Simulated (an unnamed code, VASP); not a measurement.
## B2P in VASP and in the unnamed code

```
CELL_PARAMETERS angstrom
3.77390 -1.36808 0.00000
3.77390 1.36808 0.00000
-3.08658 0.00000 5.47333
ATOMIC_POSITIONS crystal
B 0.40590 0.40590 0.10840
B 0.59410 0.59410 0.89160
B 0.86000 0.86000 0.47200
B 0.14000 0.14000 0.52800
P 0.15740 0.15740 0.19650
P 0.84260 0.84260 0.80350
```

Alike in both runs: task relaxation of cell and atoms; functional PBE; k mesh 6 × 6 × 4; occupations gaussian, width 0.1 eV; no spin polarisation.

|  | VASP | unnamed code |
| --- | --- | --- |
| version | VASP 6.6.1 | unnamed code |
| potentials or method | VASP PAW PBE potentials, release 64 (B, P) | scalar-relativistic, plane waves, PAW |
| plane-wave cutoff (eV) | 600 | 420 |
| valence electrons in the cell | 22 | 22 |

|  | VASP | unnamed code | unnamed code less VASP |
| --- | --- | --- | --- |
| gap on the k mesh at the Fermi level, each at its own relaxed structure (eV) | none | none | - |
| relaxed volume (Å³/atom) | 11.03 | 10.60 | -0.433 |
| relaxed length of the cell vector where the two differ most in proportion (Å) | 3.157 | 3.111 | -0.0457 |

A gap of «none» marks a metal or a gap that the smearing closes.

The k mesh is coarse, so the values compare programs but aren't converged. Noted on VASP's run: the volume moved by over 15 %.

Run times:

- unnamed code: 70 s of wall time on 1 thread of an Arm Neoverse V2, started by `dft run input.yaml --threads 1 --pin off --max-ram 2560MiB --backend cpu --events-out ev --progress --plain --runs-dir out`.

Each time is that of a single run on a shared host, so it is rough. The unnamed code's time covers its whole relaxation, of 25 steps. The unnamed code was a development build. These times show the scale of the cost.
